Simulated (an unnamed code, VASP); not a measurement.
# Ga: VASP beside the unnamed code

File INCAR:

```
SYSTEM = Ga
PREC     = Accurate       ! precision mode
ENCUT    = 520            ! plane-wave cutoff, eV
EDIFF    = 1E-8           ! SCF threshold, eV
ISMEAR   = -1             ! smearing method
SIGMA    = 0.03           ! smearing width, eV
LREAL    = .False.        ! projectors in reciprocal space
LASPH    = .True.         ! aspherical terms in the spheres
NELM     = 100            ! most SCF steps
ALGO     = Normal         ! electronic algorithm
ISIF     = 2              ! what is computed and relaxed
LWAVE    = .False.        ! write WAVECAR
LCHARG   = .False.        ! write CHGCAR
GGA      = PS             ! functional
LEFG     = .True.       
NBANDS   = 20             ! bands
```

File KPOINTS:

```
regular mesh
0
Gamma
  14 14 11
  0 0 0
```

Contents of POSCAR:

```
Ga
1.0
    1.3427350000     -4.0126700000     -0.0264350000
    1.4232650000      4.0403300000      0.0540950000
   -0.0841507000      0.0321248000      3.3287555000
Ga
2
Direct
    0.8690000000      0.1310000000      0.2500000000
    0.1310000000      0.8690000000      0.7500000000
```

Input for the unnamed code:

```yaml
crystal:
  lattice:
    - [1.342735, -4.01267, -0.026435]
    - [1.423265, 4.04033, 0.054095]
    - [-0.0841507, 0.0321248, 3.3287555]
  atoms:
    - { symbol: Ga, position: [0.869, 0.131, 0.25] }
    - { symbol: Ga, position: [0.131, 0.869, 0.75] }
kpoints:
  mp_grid: { grid: [14, 14, 11] }
scf:
  occupations: { method: fermi_dirac, width: 0.03 }
hamiltonian:
  xc: pbesol
  pseudopotentials: { kind: all_electron, datasets: crystal }
output:
  forces: true
  stress: true
  eigenvalues: true
  efg: { contact_densities: true }
```

Change from the starting cell: equal xy, yz and zx shear strains of +2 %, crystal datasets.

Alike in both runs: task electric field gradients; functional PBEsol; k mesh 14 × 14 × 11; occupations fermi-dirac, width 0.03 eV; no spin polarisation.

|  | VASP | unnamed code |
| --- | --- | --- |
| version | VASP 6.6.1 | unnamed code |
| potentials or method | VASP PAW PBE potentials, release 64 (Ga_d), cutoff 520 eV | all-electron PAW with datasets made for the crystal, scalar-relativistic |

|  | VASP | unnamed code | unnamed code less VASP |
| --- | --- | --- | --- |
| pressure (GPa) | -1.7 | -1.7 | -0.03 |
| traceless stress, the component that is largest in VASP (GPa) | -0.73 | -0.73 | 0.000 |
| rms of the force components (eV/Å) | 0.105 | 0.105 | -0.0002 |
| size of Vzz on the site where it differs most (V/Å²) | 25.6 | 27.3 | +1.67 |

VASP's potentials were made for PBE, not for PBEsol. Atom by atom the forces differ by 0.000 eV/Å (rms over components). The unnamed code ran all-electron here, and VASP with PAW potentials.

Cost of the runs:

|  | VASP | unnamed code |
| --- | --- | --- |
| wall time | not given | 105 s |
| run on | 1 core | 1 thread |
| processor | Intel Xeon Platinum 8488C (Sapphire Rapids) | Arm Neoverse V1 |
| launch command | `mpirun -np 1 vasp_std > vasp.out` | `dft run input.yaml --threads 1 --pin off --max-ram 3072MiB --backend cpu --events-out ev --progress --plain --runs-dir out` |

Each run was timed once on a host shared with other jobs, which can slow it. A time includes anything else that the run computed. The unnamed code was a development build.
